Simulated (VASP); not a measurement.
Input of a VASP 6.6.1 run:

File INCAR:

```
SYSTEM = PbSe
ALGO = Normal
EDIFF = 1E-8
ENCUT = 500
GGA = PE
GGA_COMPAT = .FALSE.
IBRION = 8
ISIF = 2
ISMEAR = 0
LASPH = .TRUE.
LCHARG = .FALSE.
LEPSILON = .TRUE.
LREAL = .FALSE.
LWAVE = .FALSE.
NELM = 120
NSW = 1
PREC = Accurate
SIGMA = 0.01
```

Contents of KPOINTS:

```
k-points
0
G
  10 10 10
  0 0 0
```

File POSCAR:

```
PbSe
1.0
    0.0000000000      3.1087319932      3.1087319932
    3.1087319932      0.0000000000      3.1087319932
    3.1087319932      3.1087319932      0.0000000000
Pb Se
1 1
Direct
    0.0000000000      0.0000000000      0.0000000000
    0.5000000000      0.5000000000      0.5000000000
```

Potentials or basis: VASP PAW PBE potentials, release 64 (Pb_d, Se).

Command:

```bash
$ cat potpaw_PBE.64/Pb_d/POTCAR potpaw_PBE.64/Se/POTCAR > POTCAR
$ mpirun -np 1 vasp_std > vasp.out
```

Task: What does it give for the electronic dielectric tensor (diagonal)?

Result: 20.86.

Task: What does it give for the Born charges (mean of the diagonal)?

Result: Pb +4.68; Se -4.68 e.

Task: Predict the highest phonon frequency at Γ, LO-TO splitting left out.

Result: 30 cm⁻¹.

Born effective charge tensors (e):
atom 1, Pb
```
4.68 0.00 0.00
0.00 4.68 0.00
0.00 0.00 4.68
```
atom 2, Se
```
-4.68  0.00  0.00
 0.00 -4.68  0.00
 0.00  0.00 -4.68
```

The PBE phonon run behind this took 4.7 min (wall time) on one MPI rank of Intel Xeon 8481C. The host was shared with other jobs.
